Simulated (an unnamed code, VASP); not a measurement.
# SiO2 in VASP and in the unnamed code

Contents of INCAR:

```
PREC = Accurate ; ENCUT = 600
EDIFF = 1E-6 ; ISMEAR = -1
SIGMA = 0.05 ; LREAL = F
LASPH = T ; NELM = 120
ALGO = Normal ; ISIF = 2
LWAVE = F ; LCHARG = T
GGA = PE ; LELF = T
LVHAR = T ; NBANDS = 44
GGA_COMPAT = F
```

KPOINTS

```
Automatic mesh
0
Gamma
  11 11 6
```

The input POSCAR:

```
SiO2
1.0
    5.0690738885      0.0000000000      0.0000000000
   -2.5345369442      4.3899467611      0.0000000000
    0.0000000000      0.0000000000      8.5584885400
Si O
4 8
Direct
    0.3333333333      0.6666666667      0.4371258000
    0.3333333333      0.6666666667      0.0628742000
    0.6666666667      0.3333333333      0.5628742000
    0.6666666667      0.3333333333      0.9371258000
    0.4212587450      0.0000000000      0.0000000000
    0.3333333333      0.6666666667      0.2500000000
    0.6666666667      0.3333333333      0.7500000000
    0.0000000000      0.5787412550      0.5000000000
    0.5787412550      0.5787412550      0.0000000000
    0.5787412550      0.0000000000      0.5000000000
    0.4212587450      0.4212587450      0.5000000000
    0.0000000000      0.4212587450      0.0000000000
```

The input input.yaml:

```yaml
crystal:
  lattice:
    - [5.0690738885, 0.0, 0.0]
    - [-2.5345369442, 4.3899467611, 0.0]
    - [0.0, 0.0, 8.55848854]
  atoms:
    - { symbol: Si, position: [0.3333333333, 0.6666666667, 0.4371258] }
    - { symbol: Si, position: [0.3333333333, 0.6666666667, 0.0628742] }
    - { symbol: Si, position: [0.6666666667, 0.3333333333, 0.5628742] }
    - { symbol: Si, position: [0.6666666667, 0.3333333333, 0.9371258] }
    - { symbol: O, position: [0.421258745, 0.0, 0.0] }
    - { symbol: O, position: [0.3333333333, 0.6666666667, 0.25] }
    - { symbol: O, position: [0.6666666667, 0.3333333333, 0.75] }
    - { symbol: O, position: [0.0, 0.578741255, 0.5] }
    - { symbol: O, position: [0.578741255, 0.578741255, 0.0] }
    - { symbol: O, position: [0.578741255, 0.0, 0.5] }
    - { symbol: O, position: [0.421258745, 0.421258745, 0.5] }
    - { symbol: O, position: [0.0, 0.421258745, 0.0] }
hamiltonian:
  xc: pbe
  pseudopotentials: { kind: paw }
kpoints:
  mp_grid: { grid: [11, 11, 6] }
scf:
  occupations: { method: fermi_dirac, width: 0.05 }
output:
  forces: true
  stress: true
  eigenvalues: true
```

Alike in both runs: task single point; functional PBE; k mesh 11 × 11 × 6; occupations fermi-dirac, width 0.05 eV; no spin polarisation.

|  | VASP | unnamed code |
| --- | --- | --- |
| version | VASP 6.6.1 | unnamed code |
| potentials or method | VASP PAW PBE potentials, release 64 (Si, O) | unnamed-code PAW |
| plane-wave cutoff (eV) | 600 | 420 |
| valence electrons in the cell | 64 | 64 |

VASP gave:

- gap on the k mesh at the Fermi level (eV): 5.57
- least direct gap on the mesh (eV): 5.63
- pressure (GPa): 3.9
- rms of the force components (eV/Å): 0.100

**Question.** Which values does the unnamed code return?

**Answer.** gap on the k mesh at the Fermi level (eV): 5.57; least direct gap on the mesh (eV): 5.63; pressure (GPa): 4.1; rms of the force components (eV/Å): 0.103.

Atom by atom the forces differ by 0.005 eV/Å (rms over components). With one functional, cell and mesh, what is left measures potentials, basis and numerics.

Noted on the unnamed code's run: odd divisions of the mesh miss points on the zone boundary, where band edges often lie, so the gap on the mesh can be too wide.

Time and hardware:

|  | VASP | unnamed code |
| --- | --- | --- |
| wall time | not given | 9.3 s |
| run on | 1 core | 4 threads |
| processor | Intel Xeon Platinum 8259CL (Skylake/Cascade Lake) | Arm Neoverse V1 |
| launch command | `mpirun -np 1 vasp_std > vasp.out` | `dft run input.yaml --threads 4 --pin off --max-ram 11264MiB --backend cpu --events-out ev --progress --plain --runs-dir out` |

Each time is that of a single run on a shared host, so it is rough. A time includes anything else that the run computed. The unnamed code was a development build. These times show the scale of the cost.
